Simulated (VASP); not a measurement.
Write the native input for VASP 6.6.1 that does the following.

| Quantity | Value |
| --- | --- |
| Task | single point |
| Functional | PBEsol |
| Potentials or basis | VASP PAW PBE potentials, release 64 (W_sv) |
| Cutoff | 500 eV |
| k mesh | 20 × 20 × 20 |
| Occupations | gaussian, width 0.15 eV |
| Spin | no spin polarisation |
| Dipole correction | no |
| Further INCAR settings | ALGO = Normal; EDIFF = 1e-06; NBANDS = 13 |

The structure of W lies in POSCAR:

```
W
1.0
   -1.6212595000      1.6212595000      1.5973000000
    1.6212595000     -1.6212595000      1.5973000000
    1.6212595000      1.6212595000     -1.5973000000
W
1
Direct
    0.0000000000      0.0000000000      0.0000000000
```

This cell differs from its parent crystal: strain +0.015 along x and y, +0.000 along z.

One way to write it, as run:

INCAR

```
PREC = Accurate
ENCUT = 500
EDIFF = 1E-6
ISMEAR = 0
SIGMA = 0.15
LREAL = False
LASPH = True
NELM = 120
ALGO = Normal
ISIF = 2
LWAVE = False
LCHARG = False
GGA = PS
NBANDS = 13
GGA_COMPAT = False
```

KPOINTS

```
Automatic mesh
0
Gamma
  20 20 20
```

Potentials or basis: VASP PAW PBE potentials, release 64 (W_sv).

Launch:

```console
$ cat potpaw_PBE.64/W_sv/POTCAR > POTCAR
$ mpirun -np 1 vasp_std > vasp.out
```

It gave:

The pressure is -18.7 GPa and the band gap on the k mesh is zero (bands 7 and 8 overlap by 5.86 eV).

Caveat: the cell differs from its parent crystal (strain +0.015 along x and y, +0.000 along z); the cell stands under tension; the PAW data sets were made with another functional, which shifts forces and pressure a little; spin-orbit coupling is left out, which moves the levels of the heavy elements.

Wall time 73 s on 1 thread of Intel(R) Xeon(R) Processor (Emerald Rapids), on a shared host, peak memory 0.23 GiB.
